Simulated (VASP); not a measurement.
# MgSe (Fm-3m) in VASP: notebook

Runs on MgSe. Level: r2SCAN. Tasks: single point.

Program: VASP 6.6.1. These are calculated values, not measurements. Logs are shortened: lines on timing, memory, paths and dates and some standing lists are left out, and cuts for length are marked.

## (1) The cell of the first run

The structure is cubic, space group Fm-3m (No. 225). Conventional cell: a = 5.451 Å, b = 5.451 Å, c = 5.451 Å, α = 90.00°, β = 90.00°, γ = 90.00°. Within 3.6 Å of Mg (site symmetry m-3m) lie 6 Se at 2.73 Å. Within 3.6 Å of Se (site symmetry m-3m) lie 6 Mg at 2.73 Å.

## (2) Single point, r2SCAN

Contents of POSCAR:

```
MgSe
1.0
    0.0000000000      2.7254991651      2.7254991651
    2.7254991651      0.0000000000      2.7254991651
    2.7254991651      2.7254991651      0.0000000000
Mg Se
1 1
Direct
    0.0000000000      0.0000000000      0.0000000000
    0.5000000000      0.5000000000      0.5000000000
```

Contents of INCAR.step1:

```
PREC = Accurate
ENCUT = 660
ISMEAR = 0
SIGMA = 0.05
LREAL = False
LASPH = True
NELM = 120
NBANDS = 11
GGA = PE
ALGO = Normal
EDIFF = 1E-5
LWAVE = True
LCHARG = False
GGA_COMPAT = False
```

Contents of INCAR.step2:

```
PREC = Accurate
ENCUT = 660
EDIFF = 1E-6
ISMEAR = 0
SIGMA = 0.05
LREAL = False
LASPH = True
NELM = 120
ALGO = Normal
ISIF = 2
LWAVE = False
LCHARG = False
METAGGA = R2SCAN
LMIXTAU = True
NBANDS = 11
ISTART = 1
GGA_COMPAT = False
```

Contents of KPOINTS:

```
Automatic mesh
0
Gamma
  8 8 8
```

Potentials or basis: VASP PAW PBE potentials, release 64 (Mg, Se).

The run is started by

```bash
cat potpaw_PBE.64/Mg/POTCAR potpaw_PBE.64/Se/POTCAR > POTCAR
cp INCAR.step1 INCAR
mpirun -np 1 vasp_std > vasp.out
cp INCAR.step2 INCAR
mpirun -np 1 vasp_std > vasp.out
```

OUTCAR:

```text
PREC = Accurate
   ENCUT = 660
   EDIFF = 1E-6
   ISMEAR = 0
   LREAL = False
   LASPH = True
   NELM = 120
   ISIF = 2
   METAGGA = R2SCAN
   ISTART = 1

 ion  position               nearest neighbor table
   1  0.000  0.000  0.000-   2 2.73   2 2.73   2 2.73   2 2.73   2 2.73   2 2.73
   2  0.500  0.500  0.500-   1 2.73   1 2.73   1 2.73   1 2.73   1 2.73   1 2.73

  LATTYP: Found a face centered cubic cell.
 ALAT       =     5.4509983302

  Lattice vectors:

 A1 = (   0.0000000000,   2.7254991651,   2.7254991651)
 A2 = (   2.7254991651,   0.0000000000,   2.7254991651)
 A3 = (   2.7254991651,   2.7254991651,   0.0000000000)

Analysis of symmetry for initial positions (statically):
=====================================================================
 Subroutine PRICEL returns:
 Original cell was already a primitive cell.

 Routine SETGRP: Setting up the symmetry group for a
 face centered cubic supercell.

 Subroutine GETGRP returns: Found 48 space group operations
 (whereof 48 operations were pure point group operations)
 out of a pool of 48 trial point group operations.

The static configuration has the point symmetry O_h .

Analysis of symmetry for dynamics (positions and initial velocities):
=====================================================================
 Subroutine PRICEL returns:
 Original cell was already a primitive cell.

 Routine SETGRP: Setting up the symmetry group for a
 face centered cubic supercell.

 Subroutine GETGRP returns: Found 48 space group operations
 (whereof 48 operations were pure point group operations)
 out of a pool of 48 trial point group operations.

The dynamic configuration has the point symmetry O_h .

 Subroutine INISYM returns: Found 48 space group operations
 (whereof 48 operations are pure point group operations),
 and found     1 'primitive' translations

----------------------------------------------------------------------------------------

                                     Primitive cell

  volume of cell :      40.4919

  direct lattice vectors                    reciprocal lattice vectors
     0.000000000  2.725499165  2.725499165    -0.183452634  0.183452634  0.183452634
     2.725499165  0.000000000  2.725499165     0.183452634 -0.183452634  0.183452634
     2.725499165  2.725499165  0.000000000     0.183452634  0.183452634 -0.183452634

  length of vectors
     3.854437884  3.854437884  3.854437884     0.317749282  0.317749282  0.317749282

  position of ions in fractional coordinates (direct lattice)
     0.000000000  0.000000000  0.000000000
     0.500000000  0.500000000  0.500000000

  ion indices of the primitive-cell ions
   primitive index   ion index
                 1           1
                 2           2

----------------------------------------------------------------------------------------

 KPOINTS: Automatic mesh

Automatic generation of k-mesh.
 Grid dimensions read from file:
 generate k-points for:    8    8    8

 Generating k-lattice:

  Cartesian coordinates                     Fractional coordinates (reciprocal lattice)
    -0.022931579  0.022931579  0.022931579     0.125000000  0.000000000  0.000000000
     0.022931579 -0.022931579  0.022931579     0.000000000  0.125000000  0.000000000
     0.022931579  0.022931579 -0.022931579     0.000000000  0.000000000  0.125000000

  Length of vectors
     0.039718660  0.039718660  0.039718660

  Shift w.r.t. Gamma in fractional coordinates (k-lattice)
     0.000000000  0.000000000  0.000000000

 Subroutine IBZKPT returns following result:
 ===========================================

 Found     29 irreducible k-points:

 Following reciprocal coordinates:
            Coordinates               Weight
  0.000000  0.000000  0.000000      1.000000
  0.125000  0.000000  0.000000      8.000000
  0.250000  0.000000  0.000000      8.000000
  0.375000  0.000000  0.000000      8.000000
  0.500000  0.000000  0.000000      4.000000
  0.125000  0.125000  0.000000      6.000000
[... 16 lines left out ...]
  0.500000  0.250000  0.125000     48.000000
 -0.375000  0.250000  0.125000     24.000000
 [... further k-points ...]
   k-points           NKPTS =     29   k-points in BZ     NKDIM =     29   number of bands    NBANDS=     11
   number of dos      NEDOS =    301   number of ions     NIONS =      2
   total plane-waves  NPLWV =  32768
   dimension x,y,z NGX =    32 NGY =   32 NGZ =   32
   dimension x,y,z NGXF=    64 NGYF=   64 NGZF=   64
   ions per type =               1   1
   NGX,Y,Z   is equivalent  to a cutoff of  13.80, 13.80, 13.80 a.u.
   NGXF,Y,Z  is equivalent  to a cutoff of  27.60, 27.60, 27.60 a.u.
 SYSTEM =  unknown system
   PREC   = accura    normal or accurate (medium, high low for compatibility)
   ISTART =      1    job   : 0-new  1-cont  2-samecut
   ICHARG =      0    charge: 1-file 2-atom 10-const
   ISPIN  =      1    spin polarized calculation?
   LNONCOLLINEAR =      F non collinear calculations
   LSORBIT =      F    spin-orbit coupling
   LASPH  =      T    aspherical Exc in radial PAW
   ENCUT  =  660.0 eV  48.51 Ry    6.96 a.u.   8.07  8.07  8.07*2*pi/ulx,y,z
   NELM   =    120;   NELMIN=  2; NELMDL=  0     # of ELM steps
   EDIFF  = 0.1E-05   stopping-criterion for ELM
   LREAL  =      F    real-space projection
[... 7 lines left out ...]
   TEBEG  =    0.0;   TEEND  =   0.0 temperature during run
   PSTRESS=    0.0 pullay stress
   NELECT =       8.0000    total number of electrons
   NUPDOWN=      -1.0000    fix difference up-down
   EMIN   =  10.00;   EMAX   =-10.00  energy-range for DOS
   EFERMI =   0.00;   METHOD = LEGACY
   ISMEAR =     0;   SIGMA  =   0.05  broadening in eV -4-tet -1-fermi 0-gaus
   EFERMI_NEDOS =   21; number of points for ismear=-14 and -15
   IALGO  =     38    algorithm
   IMIX   =      4    mixing-type and parameters
     AMIX     =   0.40;   BMIX     =  1.00
     AMIX_MAG =   1.60;   BMIX_MAG =  1.00
  volume/ion in A,a.u.               =      20.25       136.63
  Fermi-wavevector in a.u.,A,eV,Ry     =   0.953488  1.801832 12.369604  0.909140
  Thomas-Fermi vector in A             =   2.082148
   LORBIT       =      0    0 simple, 1 ext, 2 COOP (PROOUT), +10 PAW based schemes
   METAGGA = R2SCAN    functional components
   LHFCALC =     F    Hartree Fock is set to
   AEXX    =    0.0000 exact exchange contribution
   IVDW    =     0    specifies the selected vdW correction
   LEPSILON=     F    determine dielectric tensor
   LRPA    =     F    only Hartree local field effects (RPA)
 non-spin polarized calculation
 Gauss-broadening in eV      SIGMA  =   0.05
  energy-cutoff  :      660.00
  volume of cell :       40.49
 maximum number of plane-waves:      1588
   NGX = 17   NGY = 17   NGZ = 17

 number of electron       8.0000000 magnetization

 Free energy of the ion-electron system (eV)
  ---------------------------------------------------
  ext. energy  EPLUGINS =         0.00000000
  ---------------------------------------------------
  free energy    TOTEN  =       -21.38113910 eV

  energy without entropy =      -21.38113910  energy(sigma->0) =      -21.38113910

 E-fermi :   3.2718     XC(G=0):  -9.8563

 val. band max:        2.9689549528   @ k =   0.0000   0.0000   0.0000
 cond. band min:       5.4301329218   @ k =   0.5000   0.5000   0.0000
 fundamental gap:      2.4611779690
 Fermi energy:         3.2718414866

 k-point     1 :       0.0000    0.0000    0.0000
  band No.  band energies     occupation
      1     -10.4190      2.00000
      2       2.9690      2.00000
      3       2.9690      2.00000
      4       2.9690      2.00000
      5       6.4646      0.00000
      6      10.9940      0.00000
      7      10.9940      0.00000
      8      10.9940      0.00000
      9      13.5392      0.00000
     10      13.5392      0.00000
     11      14.9528      0.00000

 k-point     2 :       0.1250    0.0000    0.0000
  band No.  band energies     occupation
      1     -10.2813      2.00000
      2       1.8208      2.00000
      3       2.8641      2.00000
      4       2.8641      2.00000
      5       7.3559      0.00000
      6      10.7232      0.00000
      7      11.2329      0.00000
      8      11.2329      0.00000
      9      12.6185      0.00000
     10      12.6185      0.00000
     11      14.7900      0.00000

 k-point     3 :       0.2500    0.0000    0.0000
  band No.  band energies     occupation
      1      -9.9125      2.00000
      2      -0.0047      2.00000
      3       2.6359      2.00000
      4       2.6359      2.00000
      5       7.8523      0.00000
      6      10.6753      0.00000
      7      10.6753      0.00000
      8      11.5447      0.00000
      9      13.2667      0.00000
     10      13.2667      0.00000
     11      14.0013      0.00000

 k-point     4 :       0.3750    0.0000    0.0000
  band No.  band energies     occupation
      1      -9.4725      2.00000
      2      -1.4453      2.00000
      3       2.4352      2.00000
      4       2.4352      2.00000
      5       7.6190      0.00000
      6       9.9428      0.00000
      7       9.9428      0.00000
      8      12.6898      0.00000
      9      14.2662      0.00000
     10      15.2899      0.00000
     11      15.2899      0.00000
[... 239 lines left out ...]
 k-point    22 :       0.3750    0.2500    0.1250
  band No.  band energies     occupation
      1      -9.6250      2.00000
      2      -0.2675      2.00000
      3       1.4184      2.00000
      4       2.2539      2.00000
      5       8.5445      0.00000
      6       9.6230      0.00000
      7      10.0033      0.00000
      8      12.1521      0.00000
      9      13.2481      0.00000
     10      16.3048      0.00000
     11      16.9875      0.00000

 k-point    23 :       0.5000    0.2500    0.1250
  band No.  band energies     occupation
      1      -9.2554      2.00000
      2      -1.1020      2.00000
      3       0.8715      2.00000
      4       1.9168      2.00000
      5       8.3963      0.00000
      6       9.3685      0.00000
      7      10.8863      0.00000
      8      12.0586      0.00000
      9      14.7661      0.00000
     10      16.6733      0.00000
     11      17.4871      0.00000

 k-point    24 :      -0.3750    0.2500    0.1250
  band No.  band energies     occupation
      1      -9.0824      2.00000
      2      -1.4816      2.00000
      3       0.7298      2.00000
      4       1.7405      2.00000
      5       8.3597      0.00000
      6       9.0749      0.00000
      7      11.4209      0.00000
      8      12.8471      0.00000
      9      14.9403      0.00000
     10      15.7743      0.00000
     11      18.1820      0.00000

 [... further k-points ...]

------------------------ aborting loop because EDIFF is reached ----------------------------------------

  FORCE on cell =-STRESS in cart. coord.  units (eV):
  Direction    XX          YY          ZZ          XY          YZ          ZX
  --------------------------------------------------------------------------------------
  -------------------------------------------------------------------------------------
  Total        0.1222124      0.1222124      0.1222124      0.0000000      0.0000000     -0.0000000
  in kB        4.8356823      4.8356823      4.8356823      0.0000000      0.0000000     -0.0000000
  external PRESSURE =       4.8356823 kB  Pullay stress =       0.0000000 kB

 VOLUME and BASIS-vectors are now :
 -----------------------------------------------------------------------------
  energy-cutoff  :      660.00
  volume of cell :       40.49
      direct lattice vectors                 reciprocal lattice vectors
     0.000000000  2.725499165  2.725499165    -0.183452634  0.183452634  0.183452634
     2.725499165  0.000000000  2.725499165     0.183452634 -0.183452634  0.183452634
     2.725499165  2.725499165  0.000000000     0.183452634  0.183452634 -0.183452634

 POSITION                                       TOTAL-FORCE (eV/Angst)
 -----------------------------------------------------------------------------------
      0.00000      0.00000      0.00000         0.000000     -0.000000      0.000000
      2.72550      2.72550      2.72550         0.000000      0.000000     -0.000000
 -----------------------------------------------------------------------------------
    total drift:                               -0.000000     -0.000000      0.000000

  FREE ENERGIE OF THE ION-ELECTRON SYSTEM (eV)
  ---------------------------------------------------
  free  energy   TOTEN  =       -21.3811391027 eV

  energy  without entropy=      -21.3811391027  energy(sigma->0) =      -21.38113910
```

Wall time 1.9 min (1 thread of Intel Xeon 8259CL, shared host); peak memory 0.2 GiB.

What came out:

```
Free energy            : -21.3811 eV
Pressure               : 0.5 GPa
Band gap on the k mesh : 2.46 eV (least direct gap 3.50 eV)
```

Caveat: the PAW data sets were made with another functional, which shifts forces and pressure a little. A k mesh can miss the band edges.

## (3) Single point, r2SCAN (20.35 Å³/atom)

This run uses another cell than the first one, of 20.35 Å³/atom.

Contents of POSCAR:

```
MgSe
1.0
    0.0000000000      2.7302675307      2.7302675307
    2.7302675307      0.0000000000      2.7302675307
    2.7302675307      2.7302675307      0.0000000000
Mg Se
1 1
Direct
    0.0000000000      0.0000000000      0.0000000000
    0.5000000000      0.5000000000      0.5000000000
```

Contents of INCAR.step1:

```
SYSTEM = MgSe
PREC = Accurate
ENCUT = 660
ISMEAR = 0
SIGMA = 0.05
LREAL = .False.
LASPH = .True.
NELM = 120
NBANDS = 11
GGA = PE
ALGO = Normal
EDIFF = 1E-5
LWAVE = .True.
LCHARG = .False.
GGA_COMPAT = .False.
```

Contents of INCAR.step2:

```
SYSTEM = MgSe
PREC = Accurate
ENCUT = 660
EDIFF = 1E-6
ISMEAR = 0
SIGMA = 0.05
LREAL = .False.
LASPH = .True.
NELM = 120
ALGO = Normal
ISIF = 2
LWAVE = .False.
LCHARG = .False.
METAGGA = R2SCAN
LMIXTAU = .True.
NBANDS = 11
ISTART = 1
GGA_COMPAT = .False.
```

Contents of KPOINTS:

```
Automatic mesh
0
Gamma
  8 8 8
  0 0 0
```

Potentials or basis: VASP PAW PBE potentials, release 64 (Mg, Se).

The run is started by

```bash
cat potpaw_PBE.64/Mg/POTCAR potpaw_PBE.64/Se/POTCAR > POTCAR
cp INCAR.step1 INCAR
mpirun -np 1 vasp_std > vasp.out
cp INCAR.step2 INCAR
mpirun -np 1 vasp_std > vasp.out
```

It took 2 min on 1 thread of Intel Xeon 8259CL, shared host; peak memory 0.2 GiB.

Results (log left out):

```
Free energy            : -21.3816 eV
Pressure               : 0.1 GPa
Band gap on the k mesh : 2.45 eV (least direct gap 3.46 eV)
```

Levels at points of the mesh, in eV from the valence-band top:
```csv
k point,band 1,band 2,band 3,band 4,band 5,band 6,band 7,band 8
"(0.00, 0.00, 0.00)",-13.36,0.00,0.00,0.00,3.46,8.03,8.03,8.03
"(0.50, 0.00, 0.00)",-12.21,-4.95,-0.60,-0.60,4.52,6.71,6.71,9.62
"(0.50, 0.50, 0.00)",-11.88,-4.29,-1.81,-1.81,2.45,4.54,12.80,13.24
```

Caveat: the PAW data sets were made with another functional, which shifts forces and pressure a little.

## (4) Single point, r2SCAN (20.07 Å³/atom)

This run uses another cell than the first one, of 20.07 Å³/atom.

Contents of POSCAR:

```
MgSe
1.0
    0.0000000000      2.7177368599      2.7177368599
    2.7177368599      0.0000000000      2.7177368599
    2.7177368599      2.7177368599      0.0000000000
Mg Se
1 1
Direct
    0.0000000000      0.0000000000      0.0000000000
    0.5000000000      0.5000000000      0.5000000000
```

Contents of INCAR.step1:

```
SYSTEM = MgSe
ALGO = Normal
EDIFF = 1E-5
ENCUT = 660
GGA = PE
GGA_COMPAT = .FALSE.
ISMEAR = 0
LASPH = .TRUE.
LCHARG = .FALSE.
LREAL = .FALSE.
LWAVE = .TRUE.
NBANDS = 11
NELM = 120
PREC = Accurate
SIGMA = 0.05
```

Contents of INCAR.step2:

```
SYSTEM = MgSe
ALGO = Normal
EDIFF = 1E-6
ENCUT = 660
GGA_COMPAT = .FALSE.
ISIF = 2
ISMEAR = 0
ISTART = 1
LASPH = .TRUE.
LCHARG = .TRUE.
LELF = .TRUE.
LMIXTAU = .TRUE.
LREAL = .FALSE.
LVHAR = .TRUE.
LWAVE = .FALSE.
METAGGA = R2SCAN
NBANDS = 11
NELM = 120
PREC = Accurate
SIGMA = 0.05
```

Contents of KPOINTS:

```
k-points
0
G
  8 8 8
  0 0 0
```

The run is started by

```bash
cat potpaw_PBE.64/Mg/POTCAR potpaw_PBE.64/Se/POTCAR > POTCAR
cp INCAR.step1 INCAR
mpirun -np 1 vasp_std > vasp.out
cp INCAR.step2 INCAR
mpirun -np 1 vasp_std > vasp.out
```

It took 1.8 min on 1 thread of Intel Xeon 8259CL, shared host; peak memory 0.2 GiB.

The run converged. Its results:

```
Free energy            : -21.3794 eV
Pressure               : 1.1 GPa
Band gap on the k mesh : 2.48 eV (least direct gap 3.56 eV)
```

Levels at points of the mesh, in eV from the valence-band top:
```csv
k point,band 1,band 2,band 3,band 4,band 5,band 6,band 7,band 8,band 9
"(0.00, 0.00, 0.00)",-13.44,0.00,0.00,0.00,3.56,8.02,8.02,8.02,10.59
"(0.50, 0.00, 0.00)",-12.26,-5.02,-0.62,-0.62,4.54,6.72,6.72,9.74,12.59
"(0.50, 0.50, 0.00)",-11.91,-4.37,-1.84,-1.84,2.48,4.50,12.95,13.33,13.38
```

Caveat: the PAW data sets were made with another functional, which shifts forces and pressure a little. r2SCAN opens gaps a little over a GGA but as a rule still falls short of measured ones.

## (5) Single point, r2SCAN (20.48 Å³/atom)

This run uses another cell than the first one, of 20.48 Å³/atom.

Contents of POSCAR:

```
MgSe
1.0
    0.0000000000      2.7361005038      2.7361005038
    2.7361005038      0.0000000000      2.7361005038
    2.7361005038      2.7361005038      0.0000000000
Mg Se
1 1
Direct
    0.0000000000      0.0000000000      0.0000000000
    0.5000000000      0.5000000000      0.5000000000
```

Contents of INCAR.step1:

```
ALGO = Normal ; EDIFF = 1E-5
ENCUT = 660 ; GGA = PE
GGA_COMPAT = F ; ISMEAR = 0
LASPH = T ; LCHARG = F
LREAL = F ; LWAVE = T
NBANDS = 11 ; NELM = 120
PREC = Accurate ; SIGMA = 0.05
```

Contents of INCAR.step2:

```
ALGO = Normal ; EDIFF = 1E-6
ENCUT = 660 ; GGA_COMPAT = F
ISIF = 2 ; ISMEAR = 0
ISTART = 1 ; LASPH = T
LCHARG = T ; LELF = T
LMIXTAU = T ; LREAL = F
LVHAR = T ; LWAVE = F
METAGGA = R2SCAN ; NBANDS = 11
NELM = 120 ; PREC = Accurate
SIGMA = 0.05
```

Contents of KPOINTS:

```
k-points
0
Gamma
  8 8 8
```

The run is started by

```bash
cat potpaw_PBE.64/Mg/POTCAR potpaw_PBE.64/Se/POTCAR > POTCAR
cp INCAR.step1 INCAR
mpirun -np 1 vasp_std > vasp.out
cp INCAR.step2 INCAR
mpirun -np 1 vasp_std > vasp.out
```

It took 1.9 min on 1 thread of Intel Xeon 8259CL, shared host; peak memory 0.2 GiB.

Results (log left out):

```yaml
Free_energy: -21.3814 eV
Pressure: -0.3 GPa
Band_gap_on_the_k_mesh: 2.44 eV (least direct gap 3.41 eV)
```

Levels at points of the mesh, in eV from the valence-band top:
```
           k point  band 1  band 2  band 3  band 4  band 5  band 6  band 7  band 8  band 9
(0.00, 0.00, 0.00)  -13.32    0.00    0.00    0.00    3.41    8.03    8.03    8.03   10.55
(0.50, 0.00, 0.00)  -12.19   -4.91   -0.60   -0.60    4.51    6.70    6.70    9.57   12.44
(0.50, 0.50, 0.00)  -11.86   -4.26   -1.79   -1.79    2.44    4.56   12.74   13.18   13.18
```

Caveat: the PAW data sets were made with another functional, which shifts forces and pressure a little. A k mesh can miss the band edges.

## (6) Overview

| cell | gap on the mesh (eV) | pressure (GPa) |
| --- | --- | --- |
| a = 3.854 Å, angles 60.0°, 2 atoms | 2.46 | 0.5 |
| a = 3.861 Å, angles 60.0°, 2 atoms | 2.45 | 0.1 |
| a = 3.843 Å, angles 60.0°, 2 atoms | 2.48 | 1.1 |
| a = 3.869 Å, angles 60.0°, 2 atoms | 2.44 | -0.3 |

Alike in all rows: task single point; level r2SCAN; potentials or basis VASP PAW PBE potentials, release 64 (Mg, Se); no spin polarisation; k mesh 8 × 8 × 8; cutoff (eV) 660; smearing gaussian 0.05 eV.

Caveats: the PAW data sets were made with another functional, which shifts forces and pressure a little.

Total energies depend on the potentials used, so only differences within one code and one set of settings carry meaning.
